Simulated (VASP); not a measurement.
# TiO2 (C2/c) in VASP: single point with PBE

Aim: the single point of TiO2 with PBE.

All numbers are computed with VASP 6.6.1; they aren't measurements. Logs are shortened: lines on timing, memory, paths and dates and some standing lists are left out, and cuts for length are marked.

**1. The cell of the first run**

Symmetry: C2/c, No. 15, monoclinic system. The conventional cell has a = 5.300 Å, b = 5.406 Å, c = 5.379 Å, α = 90.00°, β = 117.87°, γ = 90.00°. Ti (site symmetry 2) has 6 O at 1.93 to 1.97 Å within 2.6 Å. O (site symmetry 1) has 3 Ti at 1.93 to 1.97 Å and 2 O at 2.42 to 2.47 Å within 2.6 Å.

**2. Single point, PBE (equal xy, yz and zx shear strains of -2 %)**

INCAR

```
PREC     = Accurate       # precision mode
ENCUT    = 520            # plane-wave cutoff, eV
EDIFF    = 1E-6           # SCF threshold, eV
ISMEAR   = -1             # smearing method
SIGMA    = 0.08           # smearing width, eV
LREAL    = F              # projectors in reciprocal space
LASPH    = T              # aspherical terms in the spheres
NELM     = 80             # most SCF steps
ALGO     = Normal         # electronic algorithm
ISIF     = 2              # what is computed and relaxed
LWAVE    = F              # write WAVECAR
LCHARG   = T              # write CHGCAR
GGA      = PE             # functional
LVHAR    = T            
NBANDS   = 33             # bands
KPAR     = 4
```

KPOINTS

```
regular mesh
0
Gamma
  13 13 13
```

POSCAR

```
TiO2
1.0
   -1.9589950000      1.8638550000      4.7570000000
    1.8638550000     -1.9589950000      4.7570000000
    1.9211450000      1.9211450000     -4.7948500000
Ti O
2 4
Direct
    0.0000000000      0.0000000000      0.0000000000
    0.7500000000      0.2500000000      0.5000000000
    0.2066000000      0.2066000000      0.0000000000
    0.9566000000      0.4566000000      0.5000000000
    0.5434000000      0.0434000000      0.5000000000
    0.7934000000      0.7934000000      0.0000000000
```

Potentials or basis: VASP PAW PBE potentials, release 64 (Ti_sv, O).

On the command line:

```
$ cat potpaw_PBE.64/Ti_sv/POTCAR potpaw_PBE.64/O/POTCAR > POTCAR
$ mpirun -np 4 vasp_std > vasp.out
```

OUTCAR:

```text
PREC = Accurate
   ENCUT = 520
   EDIFF = 1E-6
   ISMEAR = -1
   LREAL = F
   LASPH = T
   NELM = 80
   ISIF = 2
   GGA = PE

 ion  position               nearest neighbor table
   1  0.000  0.000  0.000-   5 1.93   4 1.93   5 1.95   4 1.95   3 1.97   6 1.97
   2  0.750  0.250  0.500-   6 1.93   3 1.93   6 1.95   3 1.95   4 1.97   5 1.97
   3  0.207  0.207  0.000-   2 1.93   2 1.95   1 1.97
   4  0.957  0.457  0.500-   1 1.93   1 1.95   2 1.97
   5  0.543  0.043  0.500-   1 1.93   1 1.95   2 1.97
   6  0.793  0.793  0.000-   2 1.93   2 1.95   1 1.97

  Warning from LATTYP: Got some problem with cell dimensions!
  Tried to take original basis but could not verify dimensions!
  LATTYP: Found a base centered monoclinic cell.
 ALAT       =     5.2998110094
 B/A-ratio  =     1.0200979445
 C/A-ratio  =     1.0150352301
 COS(beta)  =    -0.4674586625

  Lattice vectors:

 A1 = (  -0.0378500000,   3.7850000000,  -0.0378500000)
 A2 = (   3.7850000000,  -0.0378500000,  -0.0378500000)
 A3 = (  -1.8260050000,  -1.8260050000,  -4.7191500000)

Analysis of symmetry for initial positions (statically):
=====================================================================
 Subroutine PRICEL returns:
 Original cell was already a primitive cell.

 Routine SETGRP: Setting up the symmetry group for a
 base centered monoclinic supercell.

 Subroutine GETGRP returns: Found  4 space group operations
 (whereof  2 operations were pure point group operations)
 out of a pool of  4 trial point group operations.

The static configuration has the point symmetry C_2 .
 The point group associated with its full space group is C_2h.

Analysis of symmetry for dynamics (positions and initial velocities):
=====================================================================
 Subroutine PRICEL returns:
 Original cell was already a primitive cell.

 Routine SETGRP: Setting up the symmetry group for a
 base centered monoclinic supercell.

 Subroutine GETGRP returns: Found  4 space group operations
 (whereof  2 operations were pure point group operations)
 out of a pool of  4 trial point group operations.

The dynamic configuration has the point symmetry C_2 .
 The point group associated with its full space group is C_2h.

 Subroutine INISYM returns: Found  4 space group operations
 (whereof  2 operations are pure point group operations),
 and found     1 'primitive' translations

----------------------------------------------------------------------------------------

                                     Primitive cell

  volume of cell :      68.1293

  direct lattice vectors                    reciprocal lattice vectors
    -1.958995000  1.863855000  4.757000000     0.003731148  0.265316091  0.107798734
     1.863855000 -1.958995000  4.757000000     0.265316091  0.003731148  0.107798734
     1.921145000  1.921145000 -4.794850000     0.266923411  0.266923411  0.005338468

  length of vectors
     5.471806454  5.471806454  5.511096329     0.286403765  0.286403765  0.377524455

  position of ions in fractional coordinates (direct lattice)
     0.000000000  0.000000000  0.000000000
     0.750000000  0.250000000  0.500000000
     0.206600000  0.206600000  1.000000000
     0.956600000  0.456600000  0.500000000
     0.543400000  0.043400000  0.500000000
     0.793400000  0.793400000  1.000000000

  ion indices of the primitive-cell ions
   primitive index   ion index
                 1           1
                 2           2
                 3           3
                 4           4
                 5           5
                 6           6

----------------------------------------------------------------------------------------

 KPOINTS: regular mesh

Automatic generation of k-mesh.
 Grid dimensions read from file:
 generate k-points for:   13   13   13

 Generating k-lattice:

  Cartesian coordinates                     Fractional coordinates (reciprocal lattice)
     0.000287011  0.020408930  0.008292210     0.076923077 -0.000000000  0.000000000
     0.020408930  0.000287011  0.008292210    -0.000000000  0.076923077  0.000000000
     0.020532570  0.020532570  0.000410651     0.000000000  0.000000000  0.076923077

  Length of vectors
     0.022031059  0.022031059  0.029040343

  Shift w.r.t. Gamma in fractional coordinates (k-lattice)
     0.000000000  0.000000000  0.000000000

 Subroutine IBZKPT returns following result:
 ===========================================

 Found    595 irreducible k-points:

 Following reciprocal coordinates:
            Coordinates               Weight
  0.000000  0.000000  0.000000      1.000000
  0.076923  0.000000  0.000000      4.000000
  0.153846  0.000000 -0.000000      4.000000
  0.230769  0.000000 -0.000000      4.000000
  0.307692  0.000000 -0.000000      4.000000
  0.384615  0.000000  0.000000      4.000000
[... 16 lines left out ...]
  0.384615  0.153846  0.000000      4.000000
  0.461538  0.153846  0.000000      4.000000
 [... further k-points ...]
   k-points           NKPTS =    595   k-points in BZ     NKDIM =    595   number of bands    NBANDS=     33
   number of dos      NEDOS =    301   number of ions     NIONS =      6
   total plane-waves  NPLWV =  74088
   dimension x,y,z NGX =    42 NGY =   42 NGZ =   42
   dimension x,y,z NGXF=    84 NGYF=   84 NGZF=   84
   ions per type =               2   4
   NGX,Y,Z   is equivalent  to a cutoff of  12.76, 12.76, 12.67 a.u.
   NGXF,Y,Z  is equivalent  to a cutoff of  25.52, 25.52, 25.34 a.u.
 SYSTEM =  unknown system
   PREC   = accura    normal or accurate (medium, high low for compatibility)
   ISTART =      0    job   : 0-new  1-cont  2-samecut
   ICHARG =      2    charge: 1-file 2-atom 10-const
   ISPIN  =      1    spin polarized calculation?
   LNONCOLLINEAR =      F non collinear calculations
   LSORBIT =      F    spin-orbit coupling
   LASPH  =      T    aspherical Exc in radial PAW
   ENCUT  =  520.0 eV  38.22 Ry    6.18 a.u.  10.17 10.17 10.25*2*pi/ulx,y,z
   NELM   =     80;   NELMIN=  2; NELMDL= -5     # of ELM steps
   EDIFF  = 0.1E-05   stopping-criterion for ELM
   LREAL  =      F    real-space projection
   EDIFFG = 0.1E-04   stopping-criterion for IOM
   NSW    =      0    number of steps for IOM
   IBRION =     -1    ionic relax: 0-MD 1-quasi-New 2-CG
   NFREE  =      0    steps in history (QN), initial steepest desc. (CG)
   ISIF   =      2    stress and relaxation
   ISYM   =      2    0-nonsym 1-usesym 2-fastsym
   POTIM  = 0.5000    time-step for ionic-motion
   TEBEG  =    0.0;   TEEND  =   0.0 temperature during run
   PSTRESS=    0.0 pullay stress
   NELECT =      48.0000    total number of electrons
   NUPDOWN=      -1.0000    fix difference up-down
   EMIN   =  10.00;   EMAX   =-10.00  energy-range for DOS
   EFERMI =   0.00;   METHOD = LEGACY
   ISMEAR =    -1;   SIGMA  =   0.08  broadening in eV -4-tet -1-fermi 0-gaus
   EFERMI_NEDOS =   21; number of points for ismear=-14 and -15
   IALGO  =     38    algorithm
   IMIX   =      4    mixing-type and parameters
     AMIX     =   0.40;   BMIX     =  1.00
     AMIX_MAG =   1.60;   BMIX_MAG =  1.00
  volume/ion in A,a.u.               =      11.35        76.63
  Fermi-wavevector in a.u.,A,eV,Ry     =   1.456724  2.752810 28.872180  2.122045
  Thomas-Fermi vector in A             =   2.573609
   LORBIT       =      0    0 simple, 1 ext, 2 COOP (PROOUT), +10 PAW based schemes
   GGA     = PE    functional components
   LHFCALC =     F    Hartree Fock is set to
   AEXX    =    0.0000 exact exchange contribution
   IVDW    =     0    specifies the selected vdW correction
   LEPSILON=     F    determine dielectric tensor
   LRPA    =     F    only Hartree local field effects (RPA)
 non-spin polarized calculation
  energy-cutoff  :      520.00
  volume of cell :       68.13
 maximum number of plane-waves:      1850
 NGX is ok and might be reduce to    42

 number of electron      48.0000002 magnetization

 Free energy of the ion-electron system (eV)
  ---------------------------------------------------
  ext. energy  EPLUGINS =         0.00000000
  ---------------------------------------------------
  free energy    TOTEN  =       -53.79024123 eV

  energy without entropy =      -53.79024110  energy(sigma->0) =      -53.79024116

 E-fermi :   4.5491     XC(G=0): -10.7287

 val. band max:        3.3752650516   @ k =  -0.4615   0.4615   0.0000
 cond. band min:       5.5186558941   @ k =   0.0000   0.0000   0.0000
 fundamental gap:      2.1433908425
 Fermi energy:         4.5490854244

 k-point     1 :       0.0000    0.0000    0.0000
  band No.  band energies     occupation
      1     -52.9757      2.00000
      2     -52.9141      2.00000
      3     -29.4545      2.00000
      4     -29.2015      2.00000
      5     -29.2014      2.00000
      6     -29.1325      2.00000
[... 25 lines left out ...]
     32       8.7213      0.00000
     33       8.7773      0.00000

 k-point     2 :       0.0769    0.0000    0.0000
  band No.  band energies     occupation
      1     -52.9748      2.00000
      2     -52.9147      2.00000
      3     -29.4525      2.00000
      4     -29.2099      2.00000
      5     -29.2022      2.00000
      6     -29.1339      2.00000
[... 25 lines left out ...]
     32       8.7729      0.00000
     33       8.9286      0.00000
[... 754 lines left out ...]
     32       9.9424      0.00000
     33      10.0752      0.00000

 k-point    24 :       0.4615    0.1538    0.0000
  band No.  band energies     occupation
      1     -52.9537      2.00000
      2     -52.9308      2.00000
      3     -29.4106      2.00000
      4     -29.3482      2.00000
      5     -29.2318      2.00000
      6     -29.1805      2.00000
[... 25 lines left out ...]
     32      10.0456      0.00000
     33      10.1073      0.00000

 [... further k-points ...]

------------------------ aborting loop because EDIFF is reached ----------------------------------------

  FORCE on cell =-STRESS in cart. coord.  units (eV):
  Direction    XX          YY          ZZ          XY          YZ          ZX
  --------------------------------------------------------------------------------------
  -------------------------------------------------------------------------------------
  Total        2.2622991      2.2622991      4.0505311      0.4783746      0.8333599      0.8333601
  in kB       53.2018650     53.2018650     95.2552254     11.2498031     19.5978949     19.5979003
  external PRESSURE =      67.2196518 kB  Pullay stress =       0.0000000 kB

 VOLUME and BASIS-vectors are now :
 -----------------------------------------------------------------------------
  energy-cutoff  :      520.00
  volume of cell :       68.13
      direct lattice vectors                 reciprocal lattice vectors
    -1.958995000  1.863855000  4.757000000     0.003731148  0.265316091  0.107798734
     1.863855000 -1.958995000  4.757000000     0.265316091  0.003731148  0.107798734
     1.921145000  1.921145000 -4.794850000     0.266923411  0.266923411  0.005338468

 POSITION                                       TOTAL-FORCE (eV/Angst)
 -----------------------------------------------------------------------------------
      0.00000      0.00000      0.00000         0.074382     -0.074382      0.000000
     -0.04271      1.86872      2.35957        -0.074382      0.074382      0.000000
     -0.01966     -0.01966      1.96559        -0.039383      0.156845      0.358874
     -0.06237      1.84906      4.32517         0.156845     -0.039383      0.358874
     -0.02305      1.88837      0.39398         0.039383     -0.156845     -0.358874
     -0.07548     -0.07548      7.54841        -0.156845      0.039383     -0.358874
 -----------------------------------------------------------------------------------
    total drift:                                0.000000     -0.000000     -0.000000

  FREE ENERGIE OF THE ION-ELECTRON SYSTEM (eV)
  ---------------------------------------------------
  free  energy   TOTEN  =       -53.7902412271 eV

  energy  without entropy=      -53.7902410960  energy(sigma->0) =      -53.79024116
```

Run time: 19 min. Hardware: 4 MPI ranks of Oxide Virtual Turin-like, shared host; peak memory 1 GiB.

What came out:

| Property | Result |
| --- | --- |
| Free energy | -53.7902 eV |
| Pressure | 6.7 GPa |
| Largest force | 0.394 eV/Å |
| Band gap on the k mesh | 2.14 eV (least direct gap 2.42 eV) |

Forces in eV/Å, atoms in the order of the input:
```
Ti   0.074 -0.074  0.000
Ti  -0.074  0.074  0.000
O   -0.039  0.157  0.359
O    0.157 -0.039  0.359
O    0.039 -0.157 -0.359
O   -0.157  0.039 -0.359
```

Levels at points of the mesh, in eV from the valence-band top:
| k point | band 20 | band 21 | band 22 | band 23 | band 24 | band 25 | band 26 | band 27 | band 28 | band 29 |
| --- | --- | --- | --- | --- | --- | --- | --- | --- | --- | --- |
| (0.00, 0.00, 0.00) | -0.80 | -0.72 | -0.64 | -0.52 | -0.36 | 2.14 | 2.89 | 4.06 | 4.07 | 4.11 |

Caveat: the cell differs from its parent crystal (equal xy, yz and zx shear strains of -2 %); the cell stands under pressure.
